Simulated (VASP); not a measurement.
# Si48H21CN in VASP: notebook

The runs below take Si48H21CN through single point, with PBE+D3(BJ).

Program: VASP 6.6.1. These are calculated values, not measurements. Logs are shortened: lines on timing, memory, paths and dates and some standing lists are left out, and cuts for length are marked.

## 1. The cell of the first run

The cell holds a slab with vacuum, 71 atoms: a = 10.862 Å, b = 10.862 Å, c = 23.428 Å, α = 90.00°, β = 90.00°, γ = 90.00°.

## 2. Single point, PBE+D3(BJ)

File INCAR:

```
SYSTEM = Si48H21CN
PREC = Accurate
ENCUT = 520
EDIFF = 1E-6
ISMEAR = 0
SIGMA = 0.03
LREAL = Auto
LASPH = .True.
NELM = 120
ALGO = Normal
ISIF = 2
LWAVE = .False.
LCHARG = .False.
GGA = PE
IVDW = 12
NBANDS = 152
GGA_COMPAT = .False.
NELMDL = -8
```

File KPOINTS:

```
regular mesh
0
Gamma
  1 1 1
  0 0 0
```

File POSCAR:

```
Si48H21CN
1.0
    7.6805940000      7.6805940000      0.0000000000
   -7.6805940000      7.6805940000      0.0000000000
    0.0000000000      0.0000000000     23.4276500000
Si H N C
48 21 1 1
Direct
   -0.3222663508      0.3139393906      0.4096165855
   -0.2123305177     -0.2886565154      0.4341273239
    0.0449708056     -0.0493344004      0.4290934430
    0.3150637828      0.1861939324      0.4093154456
   -0.0652687149     -0.4308287224      0.4076261170
    0.2076566604     -0.2026074416      0.4288651230
    0.4574736017      0.0374955375      0.4394146660
    0.5376529472     -0.5350205987      0.4373568412
   -0.1318641501      0.3787252653      0.3747553852
   -0.1208621364     -0.1334809521      0.3775488792
    0.1266556988      0.1145173147      0.3757907857
    0.3871692736      0.3760964321      0.3772095793
    0.1240657949     -0.3640218452      0.3738948209
    0.3710916109     -0.1144459660      0.3778987222
    0.6104441922      0.1221759671      0.3789985765
    0.6308684589     -0.3823258331      0.3784691166
    0.0002675574      0.2484262285      0.3223062492
   -0.0010760235     -0.2449569005      0.3122382313
    0.2504239906     -0.0040468224      0.3128343218
    0.5000237612      0.2495605809      0.3133056879
    0.2505847855     -0.5012323266      0.3228756619
    0.5002208163     -0.2499475952      0.3258116798
    0.7492788969     -0.0002269356      0.3250216731
    0.7460430144     -0.4953772456      0.3125919586
   -0.1270726587      0.1246777918      0.2641757496
   -0.1245344436     -0.3731581828      0.2573865497
    0.1256797326     -0.1240702217      0.2555310925
    0.3753216223      0.1222292182      0.2577612351
    0.1255407459     -0.6259786027      0.2635635670
    0.3754034519     -0.3738816946      0.2646709764
    0.6251151278     -0.1258912397      0.2650701201
    0.6237662738     -0.6246697196      0.2569409224
   -0.2486870807      0.2483502578      0.2024880857
   -0.2521980722     -0.2476609231      0.2026420063
   -0.0031256697      0.0028072048      0.2023251585
    0.2492935442      0.2504266597      0.2028108666
    0.0019044751     -0.5016599628      0.2028507768
    0.2527816859     -0.2524518937      0.2022230569
    0.5028229587     -0.0032786527      0.2028590149
    0.4973449319     -0.4970487309      0.2025982973
   -0.1249999675      0.3750000325      0.1455079788
   -0.1249999675     -0.1249999675      0.1455079788
    0.1249999675      0.1249999675      0.1455079788
    0.3750000325      0.3750000325      0.1455079788
    0.1249999675     -0.3750000325      0.1455079788
    0.3750000325     -0.1249999675      0.1455079788
    0.6250000325      0.1250000325      0.1455079788
    0.6250000325     -0.3749999675      0.1455079788
   -0.0483719749      0.2983720400      0.1067119835
   -0.2016280251      0.4516279600      0.1067119835
   -0.0483719749     -0.2016279600      0.1067119835
   -0.2016279600     -0.0483719749      0.1067119835
    0.2016279600      0.0483719749      0.1067119835
    0.0483719749      0.2016279600      0.1067119835
    0.4516279600      0.2983719749      0.1067119835
    0.2983719749      0.4516279600      0.1067119835
    0.2016280251     -0.4516279600      0.1067119835
    0.0483719749     -0.2983720400      0.1067119835
    0.4516279600     -0.2016280251      0.1067119835
    0.2983720400     -0.0483719749      0.1067119835
    0.7016279600      0.0483719749      0.1067119835
    0.5483720400      0.2016280251      0.1067119835
    0.7016280251     -0.4516279600      0.1067119835
    0.5483719749     -0.2983720400      0.1067119835
    0.0932819128     -0.2537140357      0.5526339176
    0.3366624378     -0.2545473045      0.5081679127
    0.1112192625     -0.3905286492      0.5120439737
    0.2126942265     -0.3598833632      0.5697568898
    0.0131521729     -0.0109584623      0.4889377296
    0.2469551183     -0.2536393670      0.4962747010
    0.1622790503     -0.3169100593      0.5344492939
```

Potentials or basis: VASP PAW PBE potentials, release 64 (Si, H, N, C).

Launch:

```bash
$ cat potpaw_PBE.64/Si/POTCAR potpaw_PBE.64/H/POTCAR potpaw_PBE.64/N/POTCAR potpaw_PBE.64/C/POTCAR > POTCAR
$ mpirun -np 1 vasp_gam > vasp.out
```

OUTCAR:

```text
SYSTEM = Si48H21CN
   PREC = Accurate
   ENCUT = 520
   EDIFF = 1E-6
   ISMEAR = 0
   LREAL = Auto
   LASPH = .True.
   NELM = 120
   ISIF = 2
   GGA = PE
   IVDW = 12
   NELMDL = -8
 IVDW          = 12

 ion  position               nearest neighbor table
   1  0.678  0.314  0.410-  15 2.32   8 2.33   9 2.33  20 3.05
   2  0.788  0.711  0.434-   5 2.31  10 2.36  16 2.37
   3  0.045  0.951  0.429-  69 1.50  11 2.35  10 2.35   6 2.43
   4  0.315  0.186  0.409-  11 2.33  12 2.33   7 2.34  20 3.09  19 3.14
   5  0.935  0.569  0.408-   2 2.31  13 2.32   9 2.32  18 3.09  24 3.11
   6  0.208  0.797  0.429-  70 1.73  14 2.34  13 2.36   3 2.43
   7  0.457  0.037  0.439-   4 2.34  15 2.37  14 2.38
   8  0.538  0.465  0.437-   1 2.33  12 2.36  16 2.38
   9  0.868  0.379  0.375-   5 2.32   1 2.33  17 2.36  24 2.40
  10  0.879  0.867  0.378-  18 2.35   3 2.35   2 2.36  23 2.37
  11  0.127  0.115  0.376-   4 2.33   3 2.35  17 2.36  19 2.38
  12  0.387  0.376  0.377-   4 2.33   8 2.36  21 2.37  20 2.37
  13  0.124  0.636  0.374-   5 2.32  21 2.35   6 2.36  18 2.37
  14  0.371  0.886  0.378-  19 2.34   6 2.34  22 2.37   7 2.38
  15  0.610  0.122  0.379-   1 2.32   7 2.37  23 2.38  20 2.39
  16  0.631  0.618  0.378-  24 2.34  22 2.37   2 2.37   8 2.38
  17  0.000  0.248  0.322-  11 2.36   9 2.36  25 2.36  29 2.37
  18  0.999  0.755  0.312-  27 2.32  26 2.32  10 2.35  13 2.37   5 3.09
  19  0.250  0.996  0.313-  27 2.31  28 2.32  14 2.34  11 2.38   4 3.14
  20  0.500  0.250  0.313-  32 2.33  28 2.33  12 2.37  15 2.39   1 3.05   4 3.09
  21  0.251  0.499  0.323-  13 2.35  12 2.37  30 2.37  29 2.37
  22  0.500  0.750  0.326-  16 2.37  14 2.37  31 2.38  30 2.39
  23  0.749  1.000  0.325-  10 2.37  15 2.38  31 2.38  25 2.38
  24  0.746  0.505  0.313-  26 2.33  32 2.33  16 2.34   9 2.40   5 3.11
  25  0.873  0.125  0.264-  17 2.36  33 2.37  35 2.38  23 2.38
  26  0.875  0.627  0.257-  18 2.32  24 2.33  34 2.33  37 2.34
  27  0.126  0.876  0.256-  19 2.31  18 2.32  38 2.33  35 2.33
  28  0.375  0.122  0.258-  19 2.32  39 2.33  20 2.33  36 2.34
  29  0.126  0.374  0.264-  17 2.37  21 2.37  36 2.37  37 2.38
  30  0.375  0.626  0.265-  21 2.37  38 2.38  40 2.38  22 2.39
[... 37 lines left out ...]
  68  0.213  0.640  0.570-  71 1.10
  69  0.013  0.989  0.489-   3 1.50
  70  0.247  0.746  0.496-  66 1.01  71 1.46   6 1.73
  71  0.162  0.683  0.534-  68 1.10  65 1.10  67 1.11  70 1.46

  LATTYP: Found a simple tetragonal cell.
 ALAT       =    10.8620002019
 C/A-ratio  =     2.1568449240

  Lattice vectors:

 A1 = (   7.6805940000,   7.6805940000,   0.0000000000)
 A2 = (  -7.6805940000,   7.6805940000,   0.0000000000)
 A3 = (   0.0000000000,   0.0000000000,  23.4276500000)

Analysis of symmetry for initial positions (statically):
=====================================================================
 Subroutine PRICEL returns:
 Original cell was already a primitive cell.

 Routine SETGRP: Setting up the symmetry group for a
 simple tetragonal supercell.

 Subroutine GETGRP returns: Found  1 space group operations
 (whereof  1 operations were pure point group operations)
 out of a pool of 16 trial point group operations.

The static configuration has the point symmetry C_1 .

Analysis of symmetry for dynamics (positions and initial velocities):
=====================================================================
 Subroutine PRICEL returns:
 Original cell was already a primitive cell.

 Routine SETGRP: Setting up the symmetry group for a
 simple tetragonal supercell.

 Subroutine GETGRP returns: Found  1 space group operations
 (whereof  1 operations were pure point group operations)
 out of a pool of 16 trial point group operations.

The dynamic configuration has the point symmetry C_1 .

[... 169 lines left out ...]
Automatic generation of k-mesh.
 Grid dimensions read from file:
 generate k-points for:    1    1    1

 Generating k-lattice:

  Cartesian coordinates                     Fractional coordinates (reciprocal lattice)
     0.065099132  0.065099132  0.000000000     1.000000000  0.000000000  0.000000000
    -0.065099132  0.065099132  0.000000000     0.000000000  1.000000000  0.000000000
     0.000000000  0.000000000  0.042684606     0.000000000  0.000000000  1.000000000

  Length of vectors
     0.092064075  0.092064075  0.042684606

  Shift w.r.t. Gamma in fractional coordinates (k-lattice)
     0.000000000  0.000000000  0.000000000

 Subroutine IBZKPT returns following result:
 ===========================================

 Found      1 irreducible k-points:

 Following reciprocal coordinates:
            Coordinates               Weight
  0.000000  0.000000  0.000000      1.000000
   k-points           NKPTS =      1   k-points in BZ     NKDIM =      1   number of bands    NBANDS=    152
   number of dos      NEDOS =    301   number of ions     NIONS =     71
   total plane-waves  NPLWV = ******
   dimension x,y,z NGX =    84 NGY =   84 NGZ =  180
   dimension x,y,z NGXF=   168 NGYF=  168 NGZF=  360
   ions per type =              48  21   1   1
   NGX,Y,Z   is equivalent  to a cutoff of  12.86, 12.86, 12.77 a.u.
   NGXF,Y,Z  is equivalent  to a cutoff of  25.71, 25.71, 25.55 a.u.
 SYSTEM =  Si48H21CN
   PREC   = accura    normal or accurate (medium, high low for compatibility)
   ISTART =      0    job   : 0-new  1-cont  2-samecut
   ICHARG =      2    charge: 1-file 2-atom 10-const
   ISPIN  =      1    spin polarized calculation?
   LNONCOLLINEAR =      F non collinear calculations
   LSORBIT =      F    spin-orbit coupling
   LASPH  =      T    aspherical Exc in radial PAW
   ENCUT  =  520.0 eV  38.22 Ry    6.18 a.u.  20.20 20.20 43.56*2*pi/ulx,y,z
   NELM   =    120;   NELMIN=  2; NELMDL= -8     # of ELM steps
   EDIFF  = 0.1E-05   stopping-criterion for ELM
   LREAL  =      T    real-space projection
   EDIFFG = 0.1E-04   stopping-criterion for IOM
   NSW    =      0    number of steps for IOM
   IBRION =     -1    ionic relax: 0-MD 1-quasi-New 2-CG
   NFREE  =      0    steps in history (QN), initial steepest desc. (CG)
   ISIF   =      2    stress and relaxation
   ISYM   =      2    0-nonsym 1-usesym 2-fastsym
   POTIM  = 0.5000    time-step for ionic-motion
   TEBEG  =    0.0;   TEEND  =   0.0 temperature during run
   PSTRESS=    0.0 pullay stress
   NELECT =     222.0000    total number of electrons
   NUPDOWN=      -1.0000    fix difference up-down
   EMIN   =  10.00;   EMAX   =-10.00  energy-range for DOS
   EFERMI =   0.00;   METHOD = LEGACY
   ISMEAR =     0;   SIGMA  =   0.03  broadening in eV -4-tet -1-fermi 0-gaus
   EFERMI_NEDOS =   21; number of points for ismear=-14 and -15
   IALGO  =     38    algorithm
   IMIX   =      4    mixing-type and parameters
     AMIX     =   0.40;   BMIX     =  1.00
     AMIX_MAG =   1.60;   BMIX_MAG =  1.00
  volume/ion in A,a.u.               =      38.93       262.72
  Fermi-wavevector in a.u.,A,eV,Ry     =   0.706333  1.334776  6.788039  0.498907
  Thomas-Fermi vector in A             =   1.792086
   LORBIT       =      0    0 simple, 1 ext, 2 COOP (PROOUT), +10 PAW based schemes
   GGA     = PE    functional components
   LHFCALC =     F    Hartree Fock is set to
   AEXX    =    0.0000 exact exchange contribution
   IVDW    =    12    specifies the selected vdW correction
   LEPSILON=     F    determine dielectric tensor
   LRPA    =     F    only Hartree local field effects (RPA)
 non-spin polarized calculation
 Gauss-broadening in eV      SIGMA  =   0.03
  energy-cutoff  :      520.00
  volume of cell :     2764.07
 maximum number of plane-waves:     37192
 NGX is ok and might be reduce to    84

 number of electron     221.9999998 magnetization

 Free energy of the ion-electron system (eV)
  ---------------------------------------------------
  ext. energy  EPLUGINS =         0.00000000
  ---------------------------------------------------
  free energy    TOTEN  =      -337.39485392 eV

  energy without entropy =     -337.39485392  energy(sigma->0) =     -337.39485392

 E-fermi :  -0.8765     XC(G=0):  -4.2329

 val. band max:       -1.0367398769   @ k =   0.0000   0.0000   0.0000
 cond. band min:      -0.3457684982   @ k =   0.0000   0.0000   0.0000
 fundamental gap:      0.6909713788
 Fermi energy:        -0.8764541052

 k-point     1 :       0.0000    0.0000    0.0000
  band No.  band energies     occupation
      1     -18.2747      2.00000
      2     -12.9490      2.00000
      3     -12.5361      2.00000
      4     -11.7089      2.00000
      5     -11.6923      2.00000
      6     -11.6070      2.00000
[... 115 lines left out ...]
    122       1.1298      0.00000
    123       1.1600      0.00000
 [bands above 123 left out]

------------------------ aborting loop because EDIFF is reached ----------------------------------------

 Edisp (eV)  -12.84683

 E8    (eV) :    -5.3250

  FORCE on cell =-STRESS in cart. coord.  units (eV):
  Direction    XX          YY          ZZ          XY          YZ          ZX
  --------------------------------------------------------------------------------------
  -------------------------------------------------------------------------------------
  Total      17.70572     8.89641    -1.02780    -0.20708     0.35077    -0.02419
  in kB      10.26303     5.15676    -0.59576    -0.12003     0.20332    -0.01402
  external pressure =        4.94 kB  Pullay stress =        0.00 kB

 VOLUME and BASIS-vectors are now :
 -----------------------------------------------------------------------------
  energy-cutoff  :      520.00
  volume of cell :     2764.07
      direct lattice vectors                 reciprocal lattice vectors
     7.680594000  7.680594000  0.000000000     0.065099132  0.065099132  0.000000000
    -7.680594000  7.680594000  0.000000000    -0.065099132  0.065099132  0.000000000
     0.000000000  0.000000000 23.427650000     0.000000000  0.000000000  0.042684606

 POSITION                                       TOTAL-FORCE (eV/Angst)
 -----------------------------------------------------------------------------------
      2.79416      7.61664      9.59635         0.004646      0.000832     -0.004784
      0.58623     11.51331     10.17058        -0.000743     -0.001752      0.007498
     -6.95627      7.64708     10.05265        -0.004757     -0.000106      0.006160
      0.98980      3.84996      9.58930        -0.003989      0.001500     -0.006619
      2.80772     11.55086      9.54972         0.005946     -0.001444     -0.007014
     -4.52952      7.71937     10.04730         0.002112     -0.000136      0.005161
[... 63 lines left out ...]
     -3.83573      7.62925     11.62655         0.019479      0.040467     -0.018490
     -4.00014      6.49294     12.52089        -0.006134      0.010387      0.008561
 -----------------------------------------------------------------------------------
    total drift:                               -0.004912      0.013268      0.029786

  FREE ENERGIE OF THE ION-ELECTRON SYSTEM (eV)
  ---------------------------------------------------
  free  energy   TOTEN  =      -350.2416854464 eV

  energy  without entropy=     -350.2416854464  energy(sigma->0) =     -350.24168545
```

Wall time 24 min (1 thread of Oxide Virtual Turin-like, shared host); peak memory 2 GiB.

What came out:

```yaml
Free_energy: -350.2417 eV
Largest_force: 0.350 eV/Å
Band_gap_on_the_k_mesh: 0.69 eV
Dispersion_energy_per_atom: -0.181 eV
```

Forces in eV/Å, atoms in the order of the input:
```
Si   0.005  0.001 -0.005
Si  -0.001 -0.002  0.007
Si  -0.005  0.000  0.006
Si  -0.004  0.002 -0.007
Si   0.006 -0.001 -0.007
Si   0.002  0.000  0.005
Si   0.003  0.001 -0.006
Si   0.000  0.002 -0.003
Si   0.001 -0.002  0.001
Si   0.003  0.001 -0.003
Si   0.004  0.001 -0.003
Si   0.000 -0.001 -0.003
Si  -0.004 -0.003  0.000
Si  -0.006  0.000 -0.002
Si  -0.002  0.004  0.001
Si  -0.001 -0.001 -0.005
Si  -0.002  0.002  0.000
Si   0.000  0.000 -0.001
Si   0.002  0.005 -0.001
Si  -0.001 -0.003  0.001
Si  -0.001  0.001  0.000
Si   0.000  0.000 -0.005
Si  -0.001 -0.005 -0.001
Si  -0.005  0.001 -0.004
Si   0.000 -0.001 -0.002
Si  -0.002  0.002 -0.003
Si  -0.001  0.000  0.001
Si  -0.001  0.001 -0.002
Si   0.003  0.001 -0.004
Si   0.000 -0.001 -0.002
Si   0.000 -0.001 -0.003
Si  -0.002  0.001 -0.001
Si  -0.001 -0.002  0.001
Si   0.001 -0.001  0.000
Si   0.000  0.000  0.000
Si  -0.001 -0.001  0.000
Si   0.001  0.000  0.000
Si   0.000  0.001  0.002
Si  -0.002  0.000  0.000
Si   0.001  0.000  0.001
Si   0.242 -0.002 -0.030
Si  -0.309 -0.056 -0.109
Si  -0.292 -0.001 -0.074
Si  -0.259  0.016 -0.019
Si   0.305  0.010 -0.080
Si   0.326  0.029 -0.124
Si   0.267 -0.053 -0.052
Si  -0.274  0.028 -0.069
H   -0.269  0.008  0.009
H    0.255  0.004  0.082
H   -0.260  0.004  0.078
H    0.295 -0.008 -0.017
H   -0.255 -0.028  0.082
H    0.279  0.041 -0.018
H   -0.256  0.016  0.080
H    0.279 -0.042  0.001
H   -0.282 -0.015 -0.008
H    0.257 -0.004  0.085
H   -0.308  0.008 -0.017
H    0.255  0.007  0.080
H   -0.287 -0.002  0.004
H    0.256 -0.013  0.080
H   -0.259 -0.001  0.073
H    0.302  0.011 -0.007
H   -0.028 -0.005  0.012
H   -0.012  0.005  0.000
H    0.011 -0.022 -0.009
H    0.012  0.012  0.027
H    0.005  0.001 -0.009
N    0.019  0.040 -0.018
C   -0.006  0.010  0.009
```

Caveat: the k points lie up to 0.58 Å⁻¹ apart; there is no dipole correction, which matters where the two faces differ.

(Continued in part 2 of 2.)
